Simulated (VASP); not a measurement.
# Nb (Fm-3m) in VASP: single point with PBE

Aim: the single point of Nb with PBE.

All numbers are computed with VASP 6.6.1; they aren't measurements. Logs are shortened: lines on timing, memory, paths and dates and some standing lists are left out, and cuts for length are marked.

### Step 1. The cell of the first run

It takes space group Fm-3m (No. 225, cubic). Conventional cell: a = 4.204 Å, b = 4.204 Å, c = 4.204 Å, α = 90.00°, β = 90.00°, γ = 90.00°. Nb (site symmetry m-3m) has 12 Nb at 2.97 Å within 3.9 Å.

This isn't the form of Nb at room conditions, which is bcc.

### Step 2. Single point, PBE

Contents of INCAR:

```
PREC = Accurate
ENCUT = 500
EDIFF = 1E-6
ISMEAR = -1
SIGMA = 0.05
LREAL = F
LASPH = T
NELM = 120
ALGO = Normal
ISIF = 2
LWAVE = F
LCHARG = F
GGA = PE
NBANDS = 34
GGA_COMPAT = F
```

Contents of KPOINTS:

```
regular mesh
0
Gamma
  4 4 4
```

Contents of POSCAR:

```
Nb
1.0
    4.2039136223      0.0000000000      0.0000000000
    0.0000000000      4.2039136223      0.0000000000
    0.0000000000      0.0000000000      4.2039136223
Nb
4
Direct
    0.0000000000      0.0000000000      0.0000000000
    0.0000000000      0.5000000000      0.5000000000
    0.5000000000      0.0000000000      0.5000000000
    0.5000000000      0.5000000000      0.0000000000
```

Potentials or basis: VASP PAW PBE potentials, release 64 (Nb_sv).

On the command line:

```bash
cat potpaw_PBE.64/Nb_sv/POTCAR > POTCAR
mpirun -np 1 vasp_std > vasp.out
```

OUTCAR:

```text
PREC = Accurate
   ENCUT = 500
   EDIFF = 1E-6
   ISMEAR = -1
   LREAL = F
   LASPH = T
   NELM = 120
   ISIF = 2
   GGA = PE

 ion  position               nearest neighbor table
   1  0.000  0.000  0.000-   2 2.97   3 2.97   4 2.97   2 2.97   3 2.97   2 2.97   4 2.97   2 2.97
                             3 2.97   4 2.97   3 2.97   4 2.97
   2  0.000  0.500  0.500-   1 2.97   3 2.97   4 2.97   1 2.97   4 2.97   1 2.97   3 2.97   1 2.97
                             3 2.97   4 2.97   4 2.97   3 2.97
   3  0.500  0.000  0.500-   1 2.97   2 2.97   4 2.97   1 2.97   4 2.97   2 2.97   4 2.97   4 2.97
                             1 2.97   2 2.97   1 2.97   2 2.97
   4  0.500  0.500  0.000-   1 2.97   2 2.97   3 2.97   2 2.97   3 2.97   1 2.97   3 2.97   3 2.97
                             1 2.97   2 2.97   2 2.97   1 2.97

  LATTYP: Found a simple cubic cell.
 ALAT       =     4.2039136223

  Lattice vectors:

 A1 = (   4.2039136223,   0.0000000000,   0.0000000000)
 A2 = (   0.0000000000,   4.2039136223,   0.0000000000)
 A3 = (   0.0000000000,   0.0000000000,   4.2039136223)

Analysis of symmetry for initial positions (statically):
=====================================================================
 Subroutine PRICEL returns following result:

  LATTYP: Found a face centered cubic cell.
 ALAT       =     4.2039136223

  Lattice vectors:

 A1 = (   2.1019568111,  -2.1019568111,   0.0000000000)
 A2 = (   2.1019568111,   0.0000000000,   2.1019568111)
 A3 = (   0.0000000000,  -2.1019568111,   2.1019568111)

   4 primitive cells build up your supercell.

 Routine SETGRP: Setting up the symmetry group for a
 simple cubic supercell.

 Subroutine GETGRP returns: Found 48 space group operations
 (whereof 48 operations were pure point group operations)
 out of a pool of 48 trial point group operations.

The static configuration has the point symmetry O_h .

Analysis of symmetry for dynamics (positions and initial velocities):
=====================================================================
 Subroutine PRICEL returns following result:

  LATTYP: Found a face centered cubic cell.
 ALAT       =     4.2039136223

  Lattice vectors:

 A1 = (   2.1019568111,  -2.1019568111,   0.0000000000)
 A2 = (   2.1019568111,   0.0000000000,   2.1019568111)
 A3 = (   0.0000000000,  -2.1019568111,   2.1019568111)

   4 primitive cells build up your supercell.

 Routine SETGRP: Setting up the symmetry group for a
 simple cubic supercell.

 Subroutine GETGRP returns: Found 48 space group operations
 (whereof 48 operations were pure point group operations)
 out of a pool of 48 trial point group operations.

The dynamic configuration has the point symmetry O_h .

 Subroutine INISYM returns: Found 48 space group operations
 (whereof 48 operations are pure point group operations),
 and found     4 'primitive' translations

----------------------------------------------------------------------------------------

                                     Primitive cell

  volume of cell :      18.5738

  direct lattice vectors                    reciprocal lattice vectors
     2.101956811 -2.101956811  0.000000000     0.237873584 -0.237873584 -0.237873584
     2.101956811  0.000000000  2.101956811     0.237873584  0.237873584  0.237873584
     0.000000000 -2.101956811  2.101956811    -0.237873584 -0.237873584  0.237873584

  length of vectors
     2.972615830  2.972615830  2.972615830     0.412009133  0.412009133  0.412009133

  position of ions in fractional coordinates (direct lattice)
     0.000000000  0.000000000  0.000000000

  ion indices of the primitive-cell ions
   primitive index   ion index
                 1           1

----------------------------------------------------------------------------------------

 KPOINTS: regular mesh

Automatic generation of k-mesh.
 Grid dimensions read from file:
 generate k-points for:    4    4    4

 Generating k-lattice:

  Cartesian coordinates                     Fractional coordinates (reciprocal lattice)
     0.059468396  0.000000000  0.000000000     0.250000000  0.000000000  0.000000000
     0.000000000  0.059468396  0.000000000     0.000000000  0.250000000  0.000000000
     0.000000000  0.000000000  0.059468396     0.000000000  0.000000000  0.250000000

  Length of vectors
     0.059468396  0.059468396  0.059468396

  Shift w.r.t. Gamma in fractional coordinates (k-lattice)
     0.000000000  0.000000000  0.000000000

 Subroutine IBZKPT returns following result:
 ===========================================

 Found     10 irreducible k-points:

 Following reciprocal coordinates:
            Coordinates               Weight
  0.000000  0.000000  0.000000      1.000000
  0.250000  0.000000  0.000000      6.000000
  0.500000  0.000000  0.000000      3.000000
  0.250000  0.250000  0.000000     12.000000
  0.500000  0.250000  0.000000     12.000000
  0.500000  0.500000  0.000000      3.000000
  0.250000  0.250000  0.250000      8.000000
  0.500000  0.250000  0.250000     12.000000
  0.500000  0.500000  0.250000      6.000000
  0.500000  0.500000  0.500000      1.000000
   k-points           NKPTS =     10   k-points in BZ     NKDIM =     10   number of bands    NBANDS=     34
   number of dos      NEDOS =    301   number of ions     NIONS =      4
   total plane-waves  NPLWV =  32768
   dimension x,y,z NGX =    32 NGY =   32 NGZ =   32
   dimension x,y,z NGXF=    64 NGYF=   64 NGZF=   64
   ions per type =               4
   NGX,Y,Z   is equivalent  to a cutoff of  12.65, 12.65, 12.65 a.u.
   NGXF,Y,Z  is equivalent  to a cutoff of  25.31, 25.31, 25.31 a.u.
 SYSTEM =  unknown system
   PREC   = accura    normal or accurate (medium, high low for compatibility)
   ISTART =      0    job   : 0-new  1-cont  2-samecut
   ICHARG =      2    charge: 1-file 2-atom 10-const
   ISPIN  =      1    spin polarized calculation?
   LNONCOLLINEAR =      F non collinear calculations
   LSORBIT =      F    spin-orbit coupling
   LASPH  =      T    aspherical Exc in radial PAW
   ENCUT  =  500.0 eV  36.75 Ry    6.06 a.u.   7.66  7.66  7.66*2*pi/ulx,y,z
   NELM   =    120;   NELMIN=  2; NELMDL= -5     # of ELM steps
   EDIFF  = 0.1E-05   stopping-criterion for ELM
   LREAL  =      F    real-space projection
   EDIFFG = 0.1E-04   stopping-criterion for IOM
   NSW    =      0    number of steps for IOM
   IBRION =     -1    ionic relax: 0-MD 1-quasi-New 2-CG
   NFREE  =      0    steps in history (QN), initial steepest desc. (CG)
   ISIF   =      2    stress and relaxation
   ISYM   =      2    0-nonsym 1-usesym 2-fastsym
   POTIM  = 0.5000    time-step for ionic-motion
   TEBEG  =    0.0;   TEEND  =   0.0 temperature during run
   PSTRESS=    0.0 pullay stress
   NELECT =      52.0000    total number of electrons
   NUPDOWN=      -1.0000    fix difference up-down
   EMIN   =  10.00;   EMAX   =-10.00  energy-range for DOS
   EFERMI =   0.00;   METHOD = LEGACY
   ISMEAR =    -1;   SIGMA  =   0.05  broadening in eV -4-tet -1-fermi 0-gaus
   EFERMI_NEDOS =   21; number of points for ismear=-14 and -15
   IALGO  =     38    algorithm
   IMIX   =      4    mixing-type and parameters
     AMIX     =   0.40;   BMIX     =  1.00
     AMIX_MAG =   1.60;   BMIX_MAG =  1.00
  volume/ion in A,a.u.               =      18.57       125.34
  Fermi-wavevector in a.u.,A,eV,Ry     =   1.453524  2.746762 28.745458  2.112732
  Thomas-Fermi vector in A             =   2.570780
   LORBIT       =      0    0 simple, 1 ext, 2 COOP (PROOUT), +10 PAW based schemes
   GGA     = PE    functional components
   LHFCALC =     F    Hartree Fock is set to
   AEXX    =    0.0000 exact exchange contribution
   IVDW    =     0    specifies the selected vdW correction
   LEPSILON=     F    determine dielectric tensor
   LRPA    =     F    only Hartree local field effects (RPA)
 non-spin polarized calculation
  energy-cutoff  :      500.00
  volume of cell :       74.30
 maximum number of plane-waves:      1924
 NGX is ok and might be reduce to    32

 number of electron      52.0000011 magnetization

 Free energy of the ion-electron system (eV)
  ---------------------------------------------------
  ext. energy  EPLUGINS =         0.00000000
  ---------------------------------------------------
  free energy    TOTEN  =       -39.50640610 eV

  energy without entropy =      -39.45005281  energy(sigma->0) =      -39.47822946

 E-fermi :  11.1247     XC(G=0): -12.3396

 val. band max:       11.1018463888   @ k =   0.2500   0.2500   0.2500
 cond. band min:      11.2272588556   @ k =   0.0000   0.0000   0.0000
 fundamental gap:      0.1254124668
 Fermi energy:        11.1247147316

 k-point     1 :       0.0000    0.0000    0.0000
  band No.  band energies     occupation
      1     -43.6267      2.00000
      2     -43.3585      2.00000
      3     -43.3585      2.00000
      4     -43.3585      2.00000
      5     -20.1469      2.00000
      6     -20.1469      2.00000
[... 26 lines left out ...]
     33      15.8517      0.00000
     34      15.9657      0.00000

 k-point     2 :       0.2500    0.0000    0.0000
  band No.  band energies     occupation
      1     -43.5880      2.00000
      2     -43.3983      2.00000
      3     -43.3582      2.00000
      4     -43.3582      2.00000
      5     -20.0476      2.00000
      6     -20.0476      2.00000
[... 26 lines left out ...]
     33      14.5169      0.00000
     34      15.0388      0.00000

 k-point     3 :       0.5000    0.0000    0.0000
  band No.  band energies     occupation
      1     -43.4937      2.00000
      2     -43.4937      2.00000
      3     -43.3579      2.00000
      4     -43.3579      2.00000
      5     -19.8013      2.00000
      6     -19.8013      2.00000
[... 26 lines left out ...]
     33      13.0452      0.00000
     34      13.0452      0.00000

 k-point     4 :       0.2500    0.2500    0.0000
  band No.  band energies     occupation
      1     -43.5546      2.00000
      2     -43.3921      2.00000
      3     -43.3921      2.00000
      4     -43.3637      2.00000
      5     -19.9717      2.00000
      6     -19.9717      2.00000
[... 26 lines left out ...]
     33      14.2693      0.00000
     34      14.2727      0.00000

 k-point     5 :       0.5000    0.2500    0.0000
  band No.  band energies     occupation
      1     -43.4736      2.00000
      2     -43.4736      2.00000
      3     -43.3776      2.00000
      4     -43.3776      2.00000
      5     -19.8830      2.00000
      6     -19.8830      2.00000
[... 26 lines left out ...]
     33      13.0997      0.00000
     34      13.0997      0.00000

 k-point     6 :       0.5000    0.5000    0.0000
  band No.  band energies     occupation
      1     -43.4254      2.00000
      2     -43.4254      2.00000
      3     -43.4254      2.00000
      4     -43.4254      2.00000
      5     -19.8874      2.00000
      6     -19.8874      2.00000
[... 26 lines left out ...]
     33      13.5784      0.00000
     34      13.5784      0.00000

 k-point     7 :       0.2500    0.2500    0.2500
  band No.  band energies     occupation
      1     -43.5267      2.00000
      2     -43.3917      2.00000
      3     -43.3917      2.00000
      4     -43.3917      2.00000
      5     -20.0181      2.00000
      6     -20.0181      2.00000
[... 26 lines left out ...]
     33      13.9273      0.00000
     34      13.9273      0.00000

 k-point     8 :       0.5000    0.2500    0.2500
  band No.  band energies     occupation
      1     -43.4592      2.00000
      2     -43.4592      2.00000
      3     -43.3913      2.00000
      4     -43.3913      2.00000
      5     -20.0615      2.00000
      6     -20.0615      2.00000
[... 26 lines left out ...]
     33      14.7778      0.00000
     34      14.7793      0.00000

 k-point     9 :       0.5000    0.5000    0.2500
  band No.  band energies     occupation
      1     -43.4249      2.00000
      2     -43.4249      2.00000
      3     -43.4249      2.00000
      4     -43.4249      2.00000
      5     -20.0989      2.00000
      6     -20.0989      2.00000
[... 26 lines left out ...]
     33      14.9151      0.00000
     34      14.9151      0.00000

 k-point    10 :       0.5000    0.5000    0.5000
  band No.  band energies     occupation
      1     -43.4244      2.00000
      2     -43.4244      2.00000
      3     -43.4244      2.00000
      4     -43.4244      2.00000
      5     -20.2298      2.00000
      6     -20.2298      2.00000
[... 26 lines left out ...]
     33      15.8574      0.00000
     34      15.8574      0.00000

------------------------ aborting loop because EDIFF is reached ----------------------------------------

  FORCE on cell =-STRESS in cart. coord.  units (eV):
  Direction    XX          YY          ZZ          XY          YZ          ZX
  --------------------------------------------------------------------------------------
  -------------------------------------------------------------------------------------
  Total       -0.1635061     -0.1635061     -0.1635061      0.0000000      0.0000000      0.0000000
  in kB       -3.5260079     -3.5260079     -3.5260079      0.0000000      0.0000000      0.0000000
  external PRESSURE =      -3.5260079 kB  Pullay stress =       0.0000000 kB

 VOLUME and BASIS-vectors are now :
 -----------------------------------------------------------------------------
  energy-cutoff  :      500.00
  volume of cell :       74.30
      direct lattice vectors                 reciprocal lattice vectors
     4.203913622  0.000000000  0.000000000     0.237873584  0.000000000  0.000000000
     0.000000000  4.203913622  0.000000000     0.000000000  0.237873584  0.000000000
     0.000000000  0.000000000  4.203913622     0.000000000  0.000000000  0.237873584

 POSITION                                       TOTAL-FORCE (eV/Angst)
 -----------------------------------------------------------------------------------
      0.00000      0.00000      0.00000         0.000000      0.000000     -0.000000
      0.00000      2.10196      2.10196        -0.000000      0.000000      0.000000
      2.10196      0.00000      2.10196         0.000000     -0.000000     -0.000000
      2.10196      2.10196      0.00000        -0.000000     -0.000000      0.000000
 -----------------------------------------------------------------------------------
    total drift:                                0.000000     -0.000000     -0.000000

  FREE ENERGIE OF THE ION-ELECTRON SYSTEM (eV)
  ---------------------------------------------------
  free  energy   TOTEN  =       -39.5064061038 eV

  energy  without entropy=      -39.4500528109  energy(sigma->0) =      -39.47822946
```

Run time: 17 s. Hardware: 1 thread of Intel Xeon 8481C, shared host; peak memory 0.17 GiB.

What came out:

```yaml
Free_energy: -39.5064 eV
Pressure: -0.4 GPa
Band_gap_on_the_k_mesh: zero (bands 26 and 27 overlap by 1.58 eV)
```

Caveat: the k points lie up to 0.37 Å⁻¹ apart, too coarse for converged energies and pressures of a metal.

The gap in the log of VASP goes by the Fermi energy; the results here count the filled bands.